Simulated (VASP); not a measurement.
# AlN (F-43m) in VASP: a series of runs

The runs below take AlN through single point, with PBE-based screened hybrid with 35 % exact exchange, PBE-based screened hybrid with 5 % exact exchange.

Everything below comes from runs of VASP 6.6.1. Logs are shortened: lines on timing, memory, paths and dates and some standing lists are left out, and cuts for length are marked.

## 1. The cell of the first run

The structure is cubic, space group F-43m (No. 216). Conventional cell: a = 4.368 Å, b = 4.368 Å, c = 4.368 Å, α = 90.00°, β = 90.00°, γ = 90.00°. Al (site symmetry -43m) has 4 N at 1.89 Å within 2.5 Å. N (site symmetry -43m) has 4 Al at 1.89 Å within 2.5 Å.

## 2. Single point, PBE-based screened hybrid with 35 % exact exchange

POSCAR reads:

```
AlN
1.0
    0.0000000000      2.1839940000      2.1839940000
    2.1839940000      0.0000000000      2.1839940000
    2.1839940000      2.1839940000      0.0000000000
Al N
1 1
Direct
    0.0000000000      0.0000000000      0.0000000000
    0.7500000000      0.7500000000      0.7500000000
```

INCAR.step1 reads:

```
PREC     = Accurate       # precision mode
ENCUT    = 520            # plane-wave cutoff, eV
EDIFF    = 1E-5           # SCF threshold, eV
ISMEAR   = 0              # smearing method
SIGMA    = 0.01           # smearing width, eV
LREAL    = False          # projectors in reciprocal space
LASPH    = True           # aspherical terms in the spheres
NELM     = 120            # most SCF steps
ALGO     = Normal         # electronic algorithm
ISIF     = 2              # what is computed and relaxed
LWAVE    = True           # write WAVECAR
NBANDS   = 11             # bands
GGA      = PE             # functional
GGA_COMPAT= False
```

INCAR.step2 reads:

```
PREC     = Accurate       # precision mode
ENCUT    = 520            # plane-wave cutoff, eV
EDIFF    = 1E-6           # SCF threshold, eV
ISMEAR   = 0              # smearing method
SIGMA    = 0.01           # smearing width, eV
LREAL    = False          # projectors in reciprocal space
LASPH    = True           # aspherical terms in the spheres
NELM     = 120            # most SCF steps
ALGO     = Normal         # electronic algorithm
ISIF     = 2              # what is computed and relaxed
LWAVE    = False          # write WAVECAR
LCHARG   = True           # write CHGCAR
GGA      = PE             # functional
LHFCALC  = True           # exact exchange
AEXX     = 0.35           # exact-exchange fraction
HFSCREEN = 0.20786987370883472 # screening, 1/A
PRECFOCK = Normal       
LELF     = True           # ELF
LVHAR    = True         
NBANDS   = 11             # bands
ISTART   = 1            
GGA_COMPAT= False
```

KPOINTS reads:

```
regular mesh
0
Gamma
  4 4 4
```

Potentials or basis: VASP PAW PBE potentials, release 64 (Al, N).

Started as:

```console
cat potpaw_PBE.64/Al/POTCAR potpaw_PBE.64/N/POTCAR > POTCAR
cp INCAR.step1 INCAR
mpirun -np 1 vasp_std > vasp.out
cp INCAR.step2 INCAR
mpirun -np 1 vasp_std > vasp.out
```

OUTCAR:

```text
PREC = Accurate
   ENCUT = 520
   EDIFF = 1E-6
   ISMEAR = 0
   LREAL = False
   LASPH = True
   NELM = 120
   ISIF = 2
   GGA = PE
   LHFCALC = True
   AEXX = 0.35
   HFSCREEN = 0.20786987370883472
   PRECFOCK = Normal
   ISTART = 1

 ion  position               nearest neighbor table
   1  0.000  0.000  0.000-   2 1.89   2 1.89   2 1.89   2 1.89
   2  0.750  0.750  0.750-   1 1.89   1 1.89   1 1.89   1 1.89

  LATTYP: Found a face centered cubic cell.
 ALAT       =     4.3679880000

  Lattice vectors:

 A1 = (   0.0000000000,   2.1839940000,   2.1839940000)
 A2 = (   2.1839940000,   0.0000000000,   2.1839940000)
 A3 = (   2.1839940000,   2.1839940000,   0.0000000000)

Analysis of symmetry for initial positions (statically):
=====================================================================
 Subroutine PRICEL returns:
 Original cell was already a primitive cell.

 Routine SETGRP: Setting up the symmetry group for a
 face centered cubic supercell.

 Subroutine GETGRP returns: Found 24 space group operations
 (whereof 24 operations were pure point group operations)
 out of a pool of 48 trial point group operations.

The static configuration has the point symmetry T_d .

Analysis of symmetry for dynamics (positions and initial velocities):
=====================================================================
 Subroutine PRICEL returns:
 Original cell was already a primitive cell.

 Routine SETGRP: Setting up the symmetry group for a
 face centered cubic supercell.

 Subroutine GETGRP returns: Found 24 space group operations
 (whereof 24 operations were pure point group operations)
 out of a pool of 48 trial point group operations.

The dynamic configuration has the point symmetry T_d .

 Subroutine INISYM returns: Found 24 space group operations
 (whereof 24 operations are pure point group operations),
 and found     1 'primitive' translations

----------------------------------------------------------------------------------------

                                     Primitive cell

  volume of cell :      20.8346

  direct lattice vectors                    reciprocal lattice vectors
     0.000000000  2.183994000  2.183994000    -0.228938358  0.228938358  0.228938358
     2.183994000  0.000000000  2.183994000     0.228938358 -0.228938358  0.228938358
     2.183994000  2.183994000  0.000000000     0.228938358  0.228938358 -0.228938358

  length of vectors
     3.088633935  3.088633935  3.088633935     0.396532868  0.396532868  0.396532868

  position of ions in fractional coordinates (direct lattice)
     0.000000000  0.000000000  0.000000000
     0.750000000  0.750000000  0.750000000

  ion indices of the primitive-cell ions
   primitive index   ion index
                 1           1
                 2           2

----------------------------------------------------------------------------------------

 KPOINTS: regular mesh

Automatic generation of k-mesh.
 Grid dimensions read from file:
 generate k-points for:    4    4    4

 Generating k-lattice:

  Cartesian coordinates                     Fractional coordinates (reciprocal lattice)
    -0.057234589  0.057234589  0.057234589     0.250000000  0.000000000  0.000000000
     0.057234589 -0.057234589  0.057234589     0.000000000  0.250000000  0.000000000
     0.057234589  0.057234589 -0.057234589     0.000000000  0.000000000  0.250000000

  Length of vectors
     0.099133217  0.099133217  0.099133217

  Shift w.r.t. Gamma in fractional coordinates (k-lattice)
     0.000000000  0.000000000  0.000000000

 Subroutine IBZKPT returns following result:
 ===========================================

 Found      8 irreducible k-points:

 Following reciprocal coordinates:
            Coordinates               Weight
  0.000000  0.000000  0.000000      1.000000
  0.250000  0.000000  0.000000      8.000000
  0.500000  0.000000  0.000000      4.000000
  0.250000  0.250000  0.000000      6.000000
  0.500000  0.250000  0.000000     24.000000
 -0.250000  0.250000  0.000000     12.000000
  0.500000  0.500000  0.000000      3.000000
 -0.250000  0.500000  0.250000      6.000000
   k-points           NKPTS =      8   k-points in BZ     NKDIM =     64   number of bands    NBANDS=     11
   number of dos      NEDOS =    301   number of ions     NIONS =      2
   total plane-waves  NPLWV =  13824
   dimension x,y,z NGX =    24 NGY =   24 NGZ =   24
   dimension x,y,z NGXF=    48 NGYF=   48 NGZF=   48
   ions per type =               1   1
   NGX,Y,Z   is equivalent  to a cutoff of  12.92, 12.92, 12.92 a.u.
   NGXF,Y,Z  is equivalent  to a cutoff of  25.84, 25.84, 25.84 a.u.
 SYSTEM =  unknown system
   PREC   = accura    normal or accurate (medium, high low for compatibility)
   ISTART =      1    job   : 0-new  1-cont  2-samecut
   ICHARG =      0    charge: 1-file 2-atom 10-const
   ISPIN  =      1    spin polarized calculation?
   LNONCOLLINEAR =      F non collinear calculations
   LSORBIT =      F    spin-orbit coupling
   LASPH  =      T    aspherical Exc in radial PAW
   ENCUT  =  520.0 eV  38.22 Ry    6.18 a.u.   5.74  5.74  5.74*2*pi/ulx,y,z
   NELM   =    120;   NELMIN=  2; NELMDL=  0     # of ELM steps
   EDIFF  = 0.1E-05   stopping-criterion for ELM
   LREAL  =      F    real-space projection
   EDIFFG = 0.1E-04   stopping-criterion for IOM
   NSW    =      0    number of steps for IOM
   IBRION =     -1    ionic relax: 0-MD 1-quasi-New 2-CG
   NFREE  =      0    steps in history (QN), initial steepest desc. (CG)
   ISIF   =      2    stress and relaxation
   ISYM   =      3    0-nonsym 1-usesym 2-fastsym
   POTIM  = 0.5000    time-step for ionic-motion
   TEBEG  =    0.0;   TEEND  =   0.0 temperature during run
   PSTRESS=    0.0 pullay stress
   NELECT =       8.0000    total number of electrons
   NUPDOWN=      -1.0000    fix difference up-down
   EMIN   =  10.00;   EMAX   =-10.00  energy-range for DOS
   EFERMI =   0.00;   METHOD = LEGACY
   ISMEAR =     0;   SIGMA  =   0.01  broadening in eV -4-tet -1-fermi 0-gaus
   EFERMI_NEDOS =   21; number of points for ismear=-14 and -15
   IALGO  =     38    algorithm
   IMIX   =      1    mixing-type and parameters
     AMIX     =   0.40;   BMIX     =  1.00
     AMIX_MAG =   1.60;   BMIX_MAG =  1.00
  volume/ion in A,a.u.               =      10.42        70.30
  Fermi-wavevector in a.u.,A,eV,Ry     =   1.189899  2.248583 19.263936  1.415859
  Thomas-Fermi vector in A             =   2.325996
   LORBIT       =      0    0 simple, 1 ext, 2 COOP (PROOUT), +10 PAW based schemes
   GGA     = PE    functional components
   LHFCALC =     T    Hartree Fock is set to
   PRECFOCK=normal    Normal, Fast or Accurate (Low or Medium for compatibility)
   ENCUT4O =  -1.0   cutoff for four orbital integrals eV
   NKREDX  =     1    reduce k-point grid by
   NKREDY  =     1    reduce k-point grid by
   NKREDZ  =     1    reduce k-point grid by
   AEXX    =    0.3500 exact exchange contribution
   HFSCREEN=    0.2079 screening length (either q_TF or 0.3 A-1)
   HFSCREENC=   0.2079 screening length for correlation (either q_TF or 0.3 A-1)
   ENCUTFOCK=  -1.0 apply spherical cutoff to Coloumb kernel
   IVDW    =     0    specifies the selected vdW correction
   LEPSILON=     F    determine dielectric tensor
   LRPA    =     F    only Hartree local field effects (RPA)
 non-spin polarized calculation
 Gauss-broadening in eV      SIGMA  =   0.01
  energy-cutoff  :      520.00
  volume of cell :       20.83
 maximum number of plane-waves:       568
 NGX is ok and might be reduce to    24

 number of electron       8.0000000 magnetization

 Free energy of the ion-electron system (eV)
  ---------------------------------------------------
  ext. energy  EPLUGINS =         0.00000000
  ---------------------------------------------------
  free energy    TOTEN  =       -18.42477194 eV

  energy without entropy =      -18.42477194  energy(sigma->0) =      -18.42477194

 E-fermi :   4.7560     XC(G=0):  -8.2445

 val. band max:        4.6696248058   @ k =   0.0000   0.0000   0.0000
 cond. band min:       9.7454599153   @ k =   0.5000   0.5000   0.0000
 fundamental gap:      5.0758351095
 Fermi energy:         4.7560375881

 k-point     1 :       0.0000    0.0000    0.0000
  band No.  band energies     occupation
      1     -12.3873      2.00000
      2       4.6696      2.00000
      3       4.6696      2.00000
      4       4.6696      2.00000
      5      10.8094      0.00000
      6      19.5882      0.00000
      7      19.5882      0.00000
      8      19.5882      0.00000
      9      25.0351      0.00000
     10      25.0351      0.00000
     11      26.4207      0.00000

 k-point     2 :       0.2500    0.0000    0.0000
  band No.  band energies     occupation
      1     -11.4515      2.00000
      2       1.0752      2.00000
      3       4.3777      2.00000
      4       4.3777      2.00000
      5      13.2289      0.00000
      6      18.0412      0.00000
      7      19.3591      0.00000
      8      19.3591      0.00000
      9      23.5107      0.00000
     10      23.5107      0.00000
     11      24.3960      0.00000

 k-point     3 :       0.5000    0.0000    0.0000
  band No.  band energies     occupation
      1     -10.1450      2.00000
      2      -1.8650      2.00000
      3       4.1167      2.00000
      4       4.1167      2.00000
      5      14.1569      0.00000
      6      17.0299      0.00000
      7      18.0744      0.00000
      8      18.0744      0.00000
      9      25.3670      0.00000
     10      27.7721      0.00000
     11      27.7721      0.00000
[... 43 lines left out ...]
 k-point     7 :       0.5000    0.5000    0.0000
  band No.  band energies     occupation
      1      -9.4447      2.00000
      2      -0.8284      2.00000
      3       2.6495      2.00000
      4       2.6495      2.00000
      5       9.7455      0.00000
      6      15.3401      0.00000
      7      21.6414      0.00000
      8      23.3371      0.00000
      9      23.3371      0.00000
     10      31.3350      0.00000
     11      31.7898      0.00000

 k-point     8 :      -0.2500    0.5000    0.2500
  band No.  band energies     occupation
      1      -9.3854      2.00000
      2       0.4264      2.00000
      3       0.8302      2.00000
      4       1.7362      2.00000
      5      12.6931      0.00000
      6      18.4514      0.00000
      7      19.0725      0.00000
      8      19.5608      0.00000
      9      24.8391      0.00000
     10      26.4043      0.00000
     11      33.0657      0.00000

------------------------ aborting loop because EDIFF is reached ----------------------------------------

  FORCE on cell =-STRESS in cart. coord.  units (eV):
  Direction    XX          YY          ZZ          XY          YZ          ZX
  --------------------------------------------------------------------------------------
  -------------------------------------------------------------------------------------
  Total       -0.3364128     -0.3364128     -0.3364128     -0.0000000      0.0000000      0.0000000
  in kB      -25.8701406    -25.8701406    -25.8701406     -0.0000000      0.0000000      0.0000000
  external PRESSURE =     -25.8701406 kB  Pullay stress =       0.0000000 kB

 VOLUME and BASIS-vectors are now :
 -----------------------------------------------------------------------------
  energy-cutoff  :      520.00
  volume of cell :       20.83
      direct lattice vectors                 reciprocal lattice vectors
     0.000000000  2.183994000  2.183994000    -0.228938358  0.228938358  0.228938358
     2.183994000  0.000000000  2.183994000     0.228938358 -0.228938358  0.228938358
     2.183994000  2.183994000  0.000000000     0.228938358  0.228938358 -0.228938358

 POSITION                                       TOTAL-FORCE (eV/Angst)
 -----------------------------------------------------------------------------------
      0.00000      0.00000      0.00000        -0.000000     -0.000000     -0.000000
      3.27599      3.27599      3.27599         0.000000      0.000000      0.000000
 -----------------------------------------------------------------------------------
    total drift:                                0.000025      0.000002      0.000012

  FREE ENERGIE OF THE ION-ELECTRON SYSTEM (eV)
  ---------------------------------------------------
  free  energy   TOTEN  =       -18.4247719381 eV

  energy  without entropy=      -18.4247719381  energy(sigma->0) =      -18.42477194
```

It took 61 s on 1 thread of Intel Xeon 8481C, shared host; peak memory 0.23 GiB.

What came out:

* Free energy: -18.4248 eV
* Pressure: -2.6 GPa
* Band gap on the k mesh: 5.08 eV (least direct gap 6.14 eV)

Caveat: the k points lie up to 0.62 Å⁻¹ apart; the PAW data sets were made with another functional, which shifts forces and pressure a little.

## 3. Single point, PBE-based screened hybrid with 5 % exact exchange

POSCAR is that of step 2.

INCAR.step1 reads:

```
PREC = Accurate
ENCUT = 520
EDIFF = 1E-5
ISMEAR = 0
SIGMA = 0.01
LREAL = F
LASPH = T
NELM = 120
ALGO = Normal
ISIF = 2
LWAVE = T
LCHARG = F
GGA = PE
NBANDS = 11
GGA_COMPAT = F
```

INCAR.step2 reads:

```
PREC = Accurate
ENCUT = 520
EDIFF = 1E-6
ISMEAR = 0
SIGMA = 0.01
LREAL = F
LASPH = T
NELM = 120
ALGO = Normal
ISIF = 2
LWAVE = F
LCHARG = F
GGA = PE
LHFCALC = T
AEXX = 0.05
HFSCREEN = 0.20786987370883472
PRECFOCK = Normal
ISTART = 1
NBANDS = 11
GGA_COMPAT = F
```

KPOINTS is that of step 2.

Potentials or basis: VASP PAW PBE potentials, release 64 (Al, N).

Started as:

```console
cat potpaw_PBE.64/Al/POTCAR potpaw_PBE.64/N/POTCAR > POTCAR
cp INCAR.step1 INCAR
mpirun -np 1 vasp_std > vasp.out
cp INCAR.step2 INCAR
mpirun -np 1 vasp_std > vasp.out
```

OUTCAR:

```text
PREC = Accurate
   ENCUT = 520
   EDIFF = 1E-6
   ISMEAR = 0
   LREAL = F
   LASPH = T
   NELM = 120
   ISIF = 2
   GGA = PE
   LHFCALC = T
   AEXX = 0.05
   HFSCREEN = 0.20786987370883472
   PRECFOCK = Normal
   ISTART = 1

 ion  position               nearest neighbor table
   1  0.000  0.000  0.000-   2 1.89   2 1.89   2 1.89   2 1.89
   2  0.750  0.750  0.750-   1 1.89   1 1.89   1 1.89   1 1.89

  LATTYP: Found a face centered cubic cell.
 ALAT       =     4.3679880000

  Lattice vectors:

 A1 = (   0.0000000000,   2.1839940000,   2.1839940000)
 A2 = (   2.1839940000,   0.0000000000,   2.1839940000)
 A3 = (   2.1839940000,   2.1839940000,   0.0000000000)

Analysis of symmetry for initial positions (statically):
=====================================================================
 Subroutine PRICEL returns:
 Original cell was already a primitive cell.

 Routine SETGRP: Setting up the symmetry group for a
 face centered cubic supercell.

[... 163 lines left out ...]
 Fermi energy:         5.8724234308

 k-point     1 :       0.0000    0.0000    0.0000
  band No.  band energies     occupation
      1      -9.4704      2.00000
      2       5.8156      2.00000
      3       5.8156      2.00000
      4       5.8156      2.00000
      5      10.2719      0.00000
      6      18.6872      0.00000
      7      18.6872      0.00000
      8      18.6872      0.00000
      9      23.8608      0.00000
     10      23.8608      0.00000
     11      25.2633      0.00000
[... 85 lines left out ...]
 k-point     8 :      -0.2500    0.5000    0.2500
  band No.  band energies     occupation
      1      -6.6869      2.00000
      2       1.9602      2.00000
      3       2.3120      2.00000
      4       3.0759      2.00000
      5      12.1250      0.00000
      6      17.5639      0.00000
      7      18.1174      0.00000
      8      18.3698      0.00000
      9      23.4576      0.00000
     10      25.1059      0.00000
     11      31.3078      0.00000

------------------------ aborting loop because EDIFF is reached ----------------------------------------

  FORCE on cell =-STRESS in cart. coord.  units (eV):
  Direction    XX          YY          ZZ          XY          YZ          ZX
  --------------------------------------------------------------------------------------
  -------------------------------------------------------------------------------------
  Total        0.4671513      0.4671513      0.4671513     -0.0000000     -0.0000000     -0.0000000
  in kB       35.9239314     35.9239314     35.9239314     -0.0000000     -0.0000000     -0.0000000
  external PRESSURE =      35.9239314 kB  Pullay stress =       0.0000000 kB

 VOLUME and BASIS-vectors are now :
 -----------------------------------------------------------------------------
  energy-cutoff  :      520.00
  volume of cell :       20.83
      direct lattice vectors                 reciprocal lattice vectors
     0.000000000  2.183994000  2.183994000    -0.228938358  0.228938358  0.228938358
     2.183994000  0.000000000  2.183994000     0.228938358 -0.228938358  0.228938358
     2.183994000  2.183994000  0.000000000     0.228938358  0.228938358 -0.228938358

 POSITION                                       TOTAL-FORCE (eV/Angst)
 -----------------------------------------------------------------------------------
      0.00000      0.00000      0.00000        -0.000000      0.000000      0.000000
      3.27599      3.27599      3.27599         0.000000     -0.000000     -0.000000
 -----------------------------------------------------------------------------------
    total drift:                                0.000000      0.000001      0.000001

  FREE ENERGIE OF THE ION-ELECTRON SYSTEM (eV)
  ---------------------------------------------------
  free  energy   TOTEN  =       -15.3065539194 eV

  energy  without entropy=      -15.3065539194  energy(sigma->0) =      -15.30655392
```

It took 62 s on 1 thread of Intel Xeon 8481C, shared host; peak memory 0.23 GiB.

Results:

| Property | Result |
| --- | --- |
| Free energy | -15.3066 eV |
| Pressure | 3.6 GPa |
| Band gap on the k mesh | 3.54 eV (least direct gap 4.46 eV) |

Levels at points of the mesh, in eV from the valence-band top:
| k point | band 2 | band 3 | band 4 | band 5 | band 6 | band 7 |
| --- | --- | --- | --- | --- | --- | --- |
| (0.00, 0.00, 0.00) | 0.00 | 0.00 | 0.00 | 4.46 | 12.87 | 12.87 |
| (0.50, 0.00, 0.00) | -5.97 | -0.49 | -0.49 | 7.66 | 10.21 | 11.44 |
| (0.50, 0.50, 0.00) | -5.00 | -1.81 | -1.81 | 3.54 | 8.89 | 14.38 |

Caveat: the k points lie up to 0.62 Å⁻¹ apart; the PAW data sets were made with another functional, which shifts forces and pressure a little. A k mesh can miss the band edges.
